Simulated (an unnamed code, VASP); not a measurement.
# W: VASP beside the unnamed code

```
CELL_PARAMETERS angstrom
-1.59147 1.59147 1.59147
1.59147 -1.59147 1.59147
1.59147 1.59147 -1.59147
ATOMIC_POSITIONS crystal
W 0.00000 0.00000 0.00000
```

Alike in both runs: functional PBE; k mesh 16 × 16 × 16; occupations gaussian, width 0.1 eV; no spin polarisation.

The unnamed code relaxed the structure, and its values are those at the end. VASP's run is a single point on that final structure, the one shown.

|  | VASP | unnamed code |
| --- | --- | --- |
| version | VASP 6.6.1 | unnamed code |
| potentials or method | VASP PAW PBE potentials, release 64 (W_sv) | scalar-relativistic, plane waves, PAW |
| plane-wave cutoff (eV) | 500 | 420 |
| valence electrons in the cell | 14 | 14 |

The unnamed code gave:

```
gap on the k mesh at the Fermi level (eV) : none
pressure (GPa)                            : 0.0
```

Estimate VASP's values.

gap on the k mesh at the Fermi level (eV): none; pressure (GPa): 0.4.

A gap of «none» marks a metal or a gap that the smearing closes. With one functional, cell and mesh, what is left measures potentials, basis and numerics.

Spin-orbit coupling is off throughout.

How long it took:

|  | VASP | unnamed code |
| --- | --- | --- |
| wall time | not given | 2 s |
| run on | 1 core | 4 threads |
| processor | Intel Xeon 8259CL | Arm Neoverse V2 |
| launch command | `mpirun -np 1 vasp_std > vasp.out` | `dft run input.yaml --threads 4 --pin off --max-ram 10240MiB --backend cpu --events-out ev --progress --plain --runs-dir out` |

Each time is that of a single run on a host shared with other jobs, which can slow it. The unnamed code's time covers its whole relaxation, of 5 steps. The unnamed code was a development build. These times show the scale of the cost.
